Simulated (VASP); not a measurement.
NbTe2, 3 atoms in the cell. It takes space group Fm-3m (No. 225, cubic). The conventional cell has a = 6.831 Å, b = 6.831 Å, c = 6.831 Å, α = 90.00°, β = 90.00°, γ = 90.00°. Nb (site symmetry m-3m) has 8 Te at 2.96 Å within 3.9 Å. Te (site symmetry -43m) has 4 Nb at 2.96 Å and 6 Te at 3.42 Å within 3.9 Å. 

| Quantity | Value |
| --- | --- |
| Program | VASP 6.6.1 |
| Task | single point |
| Functional | LDA |
| Potentials or basis | VASP PAW LDA potentials, release 64 (Nb_sv, Te) |
| Cutoff | 500 eV |
| k mesh | 5 × 5 × 5 |
| Occupations | gaussian, width 0.05 eV |
| Spin | collinear spin |
| Starting moments | [1.0, 0.0, 0.0] μB |
| Dipole correction | no |
| Further INCAR settings | ALGO = Normal; EDIFF = 1e-06; NBANDS = 24 |

Potentials or basis: VASP PAW LDA potentials, release 64 (Nb_sv, Te).

Run with:

```sh
$ cat potpaw_LDA.64/Nb_sv/POTCAR potpaw_LDA.64/Te/POTCAR > POTCAR
$ mpirun -np 1 vasp_std > vasp.out
```

Hardware: 1 thread of Intel(R) Xeon(R) Processor (Emerald Rapids), with other jobs on the host.

Estimate the wall time of this run.

It took 50 s on 1 thread of Intel(R) Xeon(R) Processor (Emerald Rapids), with other jobs on the host, peak memory 0.19 GiB. Counts: scf iterations 15, k points 10.
